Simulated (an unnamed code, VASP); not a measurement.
# TiO2 in VASP and in the unnamed code

Contents of INCAR:

```
SYSTEM = TiO2
ALGO = Normal
EDIFF = 1E-6
ENCUT = 520
GGA = PE
ISIF = 2
ISMEAR = 0
LASPH = .True.
LCHARG = .False.
LDAU = .True.
LDAUJ = 0 0
LDAUL = 2 -1
LDAUPRINT = 1
LDAUTYPE = 2
LDAUU = 4 0
LMAXMIX = 4
LREAL = .False.
LWAVE = .False.
NBANDS = 33
NELM = 150
PREC = Accurate
SIGMA = 0.05
```

Contents of KPOINTS:

```
k-points
0
Gamma
  6 6 6
  0 0 0
```

The input POSCAR:

```
TiO2
1.0
    2.7418066933     -2.7418828846     -0.0204594682
    2.7418066933      2.7418828846     -0.0204594682
   -2.7046110895      0.0000000000      4.9872511229
Ti O
2 4
Direct
    0.1250069486      0.8749930514      0.2500000000
    0.8749930514      0.1250069486      0.7500000000
    0.3271550908      0.0771783661      0.6543199035
    0.6728449092      0.9228216339      0.3456800965
    0.9228216339      0.6728449092      0.8456800965
    0.0771783661      0.3271550908      0.1543199035
```

Input for the unnamed code:

```yaml
crystal:
  lattice:
    - [2.7418066933, -2.7418828846, -0.0204594682]
    - [2.7418066933, 2.7418828846, -0.0204594682]
    - [-2.7046110895, 0.0, 4.9872511229]
  atoms:
    - { symbol: Ti, position: [0.1250069486, 0.8749930514, 0.25] }
    - { symbol: Ti, position: [0.8749930514, 0.1250069486, 0.75] }
    - { symbol: O, position: [0.3271550908, 0.0771783661, 0.6543199035] }
    - { symbol: O, position: [0.6728449092, 0.9228216339, 0.3456800965] }
    - { symbol: O, position: [0.9228216339, 0.6728449092, 0.8456800965] }
    - { symbol: O, position: [0.0771783661, 0.3271550908, 0.1543199035] }
basis:
  ecutwfc: 520.0
kpoints:
  mp_grid: { grid: [6, 6, 6] }
hamiltonian:
  xc: pbe
  pseudopotentials: { kind: paw, paw: { folder: soft_1 } }
  hubbard: { sites: [{ species: Ti, l: d, u_eff: 4.0 }] }
scf:
  occupations: { method: gaussian, width: 0.05 }
output:
  forces: true
  stress: true
  eigenvalues: true
```

Alike in both runs: task single point; functional PBE; k mesh 6 × 6 × 6; occupations gaussian, width 0.05 eV; no spin polarisation; Hubbard terms Ti d U = 4.0 eV.

|  | VASP | unnamed code |
| --- | --- | --- |
| version | VASP 6.6.1 | unnamed code |
| potentials or method | VASP PAW PBE potentials, release 64 (Ti_sv, O) | scalar-relativistic, plane waves, PAW |
| plane-wave cutoff (eV) | 520 | 520 |
| valence electrons in the cell | 48 | 48 |

|  | VASP | unnamed code | unnamed code less VASP |
| --- | --- | --- | --- |
| gap on the k mesh at the Fermi level (eV) | 2.65 | 2.64 | -0.019 |
| least direct gap on the mesh (eV) | 2.85 | 2.81 | -0.037 |
| pressure (GPa) | -3.5 | -7.1 | -3.57 |
| traceless stress, the component that is largest in VASP (GPa) | 1.70 | 1.92 | +0.212 |
| rms of the force components (eV/Å) | 0.158 | 0.083 | -0.0755 |

The programs project onto different local orbitals, so the same U acts differently, and such runs can settle in different states. Atom by atom the forces differ by 0.075 eV/Å (rms over components).

Cost of the runs:

|  | VASP | unnamed code |
| --- | --- | --- |
| wall time | not given | 8.6 s |
| run on | 1 core | 4 threads |
| processor | Intel Xeon 6975P-C (Granite Rapids) | Arm Neoverse N1 |
| launch command | `mpirun -np 1 vasp_std > vasp.out` | `dft run input.yaml --threads 4 --pin off --max-ram 8192MiB --backend cpu --events-out ev --progress --plain --runs-dir out` |

Each run was timed once on a host shared with other jobs, which can slow it. A run may also have computed things that aren't shown. The unnamed code was a development build. These times show the scale of the cost.
